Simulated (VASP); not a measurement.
The system is K2S.

```
CELL_PARAMETERS angstrom
0.00000 3.70272 3.70272
3.70272 0.00000 3.70272
3.70272 3.70272 0.00000
ATOMIC_POSITIONS crystal
K 0.25000 0.25000 0.25000
K 0.75000 0.75000 0.75000
S 0.00000 0.00000 0.00000
```

Base run:

```yaml
Program: VASP 6.6.1
Functional: HF
Potentials_or_basis: VASP PAW PBE potentials, release 64 (K_sv, S)
Cutoff: 400 eV
k_mesh: 4 × 4 × 4
Occupations: gaussian, width 0.01 eV
Spin: no spin polarisation
```

Its results: band gap on the k mesh 9.03 eV (least direct gap 9.20 eV); pressure 2.0 GPa.

Q: The run is repeated on the same cell with these changes: functional from HF to PBE0; share of exact exchange from 1 to 0.25. What comes out?

A: Band gap on the k mesh 4.02 eV (least direct gap 4.20 eV); pressure 0.1 GPa.

Caveats: the PAW data sets were made with another functional, which shifts forces and pressure a little.

A k mesh can miss the band edges.

Wall-clock times with 3 atoms in the input: PBE0 single point, 11 min; HF single point, 12 min. They ran on one MPI rank of Intel Xeon 6975P-C (Granite Rapids). Launch command: `mpirun -np 1 vasp_std > vasp.out`. This isn't a like-for-like benchmark. The hosts were shared, so the times are rough.
